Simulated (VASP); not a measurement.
# Mo in VASP: single point with PBEsol

Aim: the single point of Mo with PBEsol.

All numbers are computed with VASP 6.6.1; they aren't measurements. Logs are shortened: lines on timing, memory, paths and dates and some standing lists are left out, and cuts for length are marked.

## (1) The cell of the first run

The cell holds a slab with vacuum, 4 atoms: a = 3.192 Å, b = 3.192 Å, c = 24.774 Å, α = 90.00°, β = 90.00°, γ = 90.00°.

## (2) Single point, PBEsol

INCAR reads:

```
ALGO = Normal
DIPOL = 0.5 0.5 0.650
EDIFF = 1E-6
ENCUT = 400
GGA = PS
GGA_COMPAT = False
IDIPOL = 3
ISIF = 2
ISMEAR = 1
LASPH = True
LCHARG = True
LDIPOL = True
LELF = True
LREAL = False
LVACPOTAV = True
LVHAR = True
LWAVE = False
NBANDS = 36
NELM = 120
NELMDL = -8
PREC = Accurate
SIGMA = 0.1
```

KPOINTS reads:

```
k-points
0
Gamma
  10 10 1
```

POSCAR reads:

```
Mo
1.0
    3.1917956153      0.0000000000      0.0000000000
    0.0000000000      3.1917956153      0.0000000000
    0.0000000000      0.0000000000     24.7743344361
Mo
4
Direct
    0.0000000000      0.0000000000      0.5613591307
    0.5000000000      0.5000000000      0.6185306880
    0.0000000000      0.0000000000      0.6846969868
    0.5000000000      0.5000000000      0.7369943408
```

Potentials or basis: VASP PAW PBE potentials, release 64 (Mo_sv).

Run with:

```sh
$ cat potpaw_PBE.64/Mo_sv/POTCAR > POTCAR
$ mpirun -np 1 vasp_std > vasp.out
```

OUTCAR:

```text
EDIFF = 1E-6
   ENCUT = 400
   GGA = PS
   ISIF = 2
   ISMEAR = 1
   LASPH = True
   LREAL = False
   NELM = 120
   NELMDL = -8
   PREC = Accurate

 ion  position               nearest neighbor table
   1  0.000  0.000  0.561-   2 2.66   2 2.66   2 2.66   2 2.66   3 3.06
   2  0.500  0.500  0.619-   1 2.66   1 2.66   1 2.66   1 2.66   3 2.79   3 2.79   3 2.79   3 2.79
                             4 2.93
   3  0.000  0.000  0.685-   4 2.60   4 2.60   4 2.60   4 2.60   2 2.79   2 2.79   2 2.79   2 2.79
                             1 3.06
   4  0.500  0.500  0.737-   3 2.60   3 2.60   3 2.60   3 2.60   2 2.93

  LATTYP: Found a simple tetragonal cell.
 ALAT       =     3.1917956153
 C/A-ratio  =     7.7618799642

  Lattice vectors:

 A1 = (   3.1917956153,   0.0000000000,   0.0000000000)
 A2 = (   0.0000000000,   3.1917956153,   0.0000000000)
 A3 = (   0.0000000000,   0.0000000000,  24.7743344361)

Analysis of symmetry for initial positions (statically):
=====================================================================
 Subroutine PRICEL returns:
 Original cell was already a primitive cell.

 Routine SETGRP: Setting up the symmetry group for a
 simple tetragonal supercell.

 Subroutine GETGRP returns: Found  8 space group operations
 (whereof  8 operations were pure point group operations)
 out of a pool of 16 trial point group operations.

The static configuration has the point symmetry C_4v.

Analysis of symmetry for dynamics (positions and initial velocities):
=====================================================================
 Subroutine PRICEL returns:
 Original cell was already a primitive cell.

 Routine SETGRP: Setting up the symmetry group for a
 simple tetragonal supercell.

 Subroutine GETGRP returns: Found  8 space group operations
 (whereof  8 operations were pure point group operations)
 out of a pool of 16 trial point group operations.

The dynamic configuration has the point symmetry C_4v.

 Subroutine INISYM returns: Found  8 space group operations
 (whereof  8 operations are pure point group operations),
 and found     1 'primitive' translations

----------------------------------------------------------------------------------------

                                     Primitive cell

  volume of cell :     252.3900

  direct lattice vectors                    reciprocal lattice vectors
     3.191795615  0.000000000  0.000000000     0.313303269  0.000000000  0.000000000
     0.000000000  3.191795615  0.000000000     0.000000000  0.313303269  0.000000000
     0.000000000  0.000000000 24.774334436     0.000000000  0.000000000  0.040364354

  length of vectors
     3.191795615  3.191795615 24.774334436     0.313303269  0.313303269  0.040364354

  position of ions in fractional coordinates (direct lattice)
     0.000000000  0.000000000  0.561359131
     0.500000000  0.500000000  0.618530688
     0.000000000  0.000000000  0.684696987
     0.500000000  0.500000000  0.736994341

  ion indices of the primitive-cell ions
   primitive index   ion index
                 1           1
                 2           2
                 3           3
                 4           4

----------------------------------------------------------------------------------------

 KPOINTS: k-points

Automatic generation of k-mesh.
 Grid dimensions read from file:
 generate k-points for:   10   10    1

 Generating k-lattice:

  Cartesian coordinates                     Fractional coordinates (reciprocal lattice)
     0.031330327  0.000000000  0.000000000     0.100000000  0.000000000  0.000000000
     0.000000000  0.031330327  0.000000000     0.000000000  0.100000000  0.000000000
     0.000000000  0.000000000  0.040364354     0.000000000  0.000000000  1.000000000

  Length of vectors
     0.031330327  0.031330327  0.040364354

  Shift w.r.t. Gamma in fractional coordinates (k-lattice)
     0.000000000  0.000000000  0.000000000

 Subroutine IBZKPT returns following result:
 ===========================================

 Found     21 irreducible k-points:

 Following reciprocal coordinates:
            Coordinates               Weight
  0.000000  0.000000  0.000000      1.000000
  0.100000  0.000000  0.000000      4.000000
  0.200000  0.000000  0.000000      4.000000
  0.300000  0.000000  0.000000      4.000000
  0.400000  0.000000  0.000000      4.000000
  0.500000  0.000000  0.000000      2.000000
[... 13 lines left out ...]
  0.500000  0.400000  0.000000      4.000000
  0.500000  0.500000  0.000000      1.000000
   k-points           NKPTS =     21   k-points in BZ     NKDIM =     21   number of bands    NBANDS=     36
   number of dos      NEDOS =    301   number of ions     NIONS =      4
   total plane-waves  NPLWV =  93312
   dimension x,y,z NGX =    24 NGY =   24 NGZ =  162
   dimension x,y,z NGXF=    48 NGYF=   48 NGZF=  324
   ions per type =               4
   NGX,Y,Z   is equivalent  to a cutoff of  12.50, 12.50, 10.87 a.u.
   NGXF,Y,Z  is equivalent  to a cutoff of  25.00, 25.00, 21.74 a.u.
 SYSTEM =  unknown system
   PREC   = accura    normal or accurate (medium, high low for compatibility)
   ISTART =      0    job   : 0-new  1-cont  2-samecut
   ICHARG =      2    charge: 1-file 2-atom 10-const
   ISPIN  =      1    spin polarized calculation?
   LNONCOLLINEAR =      F non collinear calculations
   LSORBIT =      F    spin-orbit coupling
   LASPH  =      T    aspherical Exc in radial PAW
   ENCUT  =  400.0 eV  29.40 Ry    5.42 a.u.   5.21  5.21 40.40*2*pi/ulx,y,z
   NELM   =    120;   NELMIN=  2; NELMDL= -8     # of ELM steps
   EDIFF  = 0.1E-05   stopping-criterion for ELM
   LREAL  =      F    real-space projection
   EDIFFG = 0.1E-04   stopping-criterion for IOM
   NSW    =      0    number of steps for IOM
   IBRION =     -1    ionic relax: 0-MD 1-quasi-New 2-CG
   NFREE  =      0    steps in history (QN), initial steepest desc. (CG)
   ISIF   =      2    stress and relaxation
   ISYM   =      2    0-nonsym 1-usesym 2-fastsym
   POTIM  = 0.5000    time-step for ionic-motion
   TEBEG  =    0.0;   TEEND  =   0.0 temperature during run
   PSTRESS=    0.0 pullay stress
   NELECT =      56.0000    total number of electrons
   NUPDOWN=      -1.0000    fix difference up-down
   EMIN   =  10.00;   EMAX   =-10.00  energy-range for DOS
   EFERMI =   0.00;   METHOD = LEGACY
   ISMEAR =     1;   SIGMA  =   0.10  broadening in eV -4-tet -1-fermi 0-gaus
   EFERMI_NEDOS =   21; number of points for ismear=-14 and -15
   IALGO  =     38    algorithm
   IMIX   =      4    mixing-type and parameters
     AMIX     =   0.40;   BMIX     =  1.00
     AMIX_MAG =   1.60;   BMIX_MAG =  1.00
  volume/ion in A,a.u.               =      63.10       425.80
  Fermi-wavevector in a.u.,A,eV,Ry     =   0.991091  1.872890 13.364473  0.982261
  Thomas-Fermi vector in A             =   2.122808
   LORBIT       =      0    0 simple, 1 ext, 2 COOP (PROOUT), +10 PAW based schemes
   GGA     = PS    functional components
   LHFCALC =     F    Hartree Fock is set to
   AEXX    =    0.0000 exact exchange contribution
   IVDW    =     0    specifies the selected vdW correction
   LEPSILON=     F    determine dielectric tensor
   LRPA    =     F    only Hartree local field effects (RPA)
 non-spin polarized calculation
 Methfessel and Paxton  Order N= 1 SIGMA  =   0.10
  energy-cutoff  :      400.00
  volume of cell :      252.39
 maximum number of plane-waves:      4641
 NGX is ok and might be reduce to    24

 dipolmoment           0.000000      0.000000     -0.001543 electrons x Angstroem

 number of electron      56.0000012 magnetization

 dipolmoment           0.000000      0.000000      0.005709 electrons x Angstroem

 Free energy of the ion-electron system (eV)
  ---------------------------------------------------
  ext. energy  EPLUGINS =         0.00000000
  ---------------------------------------------------
  free energy    TOTEN  =       -42.53376587 eV

  energy without entropy =      -42.52925679  energy(sigma->0) =      -42.53226284

 E-fermi :   0.1282     XC(G=0):  -4.2491

 val. band max:        0.1204208083   @ k =   0.5000   0.2000   0.0000
 cond. band min:       0.1293672238   @ k =   0.5000   0.1000   0.0000
 fundamental gap:      0.0089464155
 Fermi energy:         0.1281851224

 k-point     1 :       0.0000    0.0000    0.0000
  band No.  band energies     occupation
      1     -60.6971      2.00000
      2     -60.5392      2.00000
      3     -60.2487      2.00000
      4     -60.1231      2.00000
      5     -34.9795      2.00000
      6     -34.9795      2.00000
[... 28 lines left out ...]
     35       2.3446      0.00000
     36       3.0031      0.00000

 k-point     2 :       0.1000    0.0000    0.0000
  band No.  band energies     occupation
      1     -60.6862      2.00000
      2     -60.5336      2.00000
      3     -60.2529      2.00000
      4     -60.1293      2.00000
      5     -35.0378      2.00000
      6     -34.9559      2.00000
[... 28 lines left out ...]
     35       2.2186      0.00000
     36       2.4628      0.00000

 k-point     3 :       0.2000    0.0000    0.0000
  band No.  band energies     occupation
      1     -60.6556      2.00000
      2     -60.5190      2.00000
      3     -60.2649      2.00000
      4     -60.1465      2.00000
      5     -35.1374      2.00000
      6     -35.0714      2.00000
[... 28 lines left out ...]
     35       2.3996      0.00000
     36       2.4051      0.00000
[... 625 lines left out ...]
 k-point    20 :       0.5000    0.4000    0.0000
  band No.  band energies     occupation
      1     -60.5168      2.00000
      2     -60.4852      2.00000
      3     -60.2899      2.00000
      4     -60.1852      2.00000
      5     -35.3500      2.00000
      6     -35.3415      2.00000
[... 28 lines left out ...]
     35       2.8302      0.00000
     36       2.8592      0.00000

 k-point    21 :       0.5000    0.5000    0.0000
  band No.  band energies     occupation
      1     -60.5151      2.00000
      2     -60.4833      2.00000
      3     -60.2882      2.00000
      4     -60.1834      2.00000
      5     -35.3772      2.00000
      6     -35.3772      2.00000
[... 28 lines left out ...]
     35       2.9130      0.00000
     36       2.9364      0.00000

------------------------ aborting loop because EDIFF is reached ----------------------------------------

  FORCE on cell =-STRESS in cart. coord.  units (eV):
  Direction    XX          YY          ZZ          XY          YZ          ZX
  --------------------------------------------------------------------------------------
  -------------------------------------------------------------------------------------
  Total       -7.2665041     -7.2665041     -1.6937659      0.0000000      0.0000000      0.0000000
  in kB      -46.1279294    -46.1279294    -10.7520638      0.0000000      0.0000000      0.0000000
  external PRESSURE =     -34.3359742 kB  Pullay stress =       0.0000000 kB

 VOLUME and BASIS-vectors are now :
 -----------------------------------------------------------------------------
  energy-cutoff  :      400.00
  volume of cell :      252.39
      direct lattice vectors                 reciprocal lattice vectors
     3.191795615  0.000000000  0.000000000     0.313303269  0.000000000  0.000000000
     0.000000000  3.191795615  0.000000000     0.000000000  0.313303269  0.000000000
     0.000000000  0.000000000 24.774334436     0.000000000  0.000000000  0.040364354

 POSITION                                       TOTAL-FORCE (eV/Angst)
 -----------------------------------------------------------------------------------
      0.00000      0.00000     13.90730        -0.000000      0.000000      1.152121
      1.59590      1.59590     15.32369         0.000000     -0.000000     -1.297747
      0.00000      0.00000     16.96291        -0.000000      0.000000      0.088978
      1.59590      1.59590     18.25854        -0.000000      0.000000      0.056647
 -----------------------------------------------------------------------------------
    total drift:                                0.000000     -0.000000      0.000608

  FREE ENERGIE OF THE ION-ELECTRON SYSTEM (eV)
  ---------------------------------------------------
  free  energy   TOTEN  =       -42.5337658692 eV

  energy  without entropy=      -42.5292567868  energy(sigma->0) =      -42.53226284

 vacuum level on the upper side and lower side of the slab         4.105         4.004
```

Wall time 4.4 min (1 thread of Intel Xeon 8481C, shared host); peak memory 0.33 GiB.

What came out:

- Free energy: -42.5338 eV
- Largest force: 1.298 eV/Å
- Band gap on the k mesh: zero (bands 28 and 29 overlap by 1.63 eV)

Forces on the atoms (eV/Å):
```
Mo   0.000  0.000  1.152
Mo   0.000  0.000 -1.298
Mo   0.000  0.000  0.089
Mo   0.000  0.000  0.057
```

Caveat: the PAW data sets were made with another functional, which shifts forces and pressure a little.
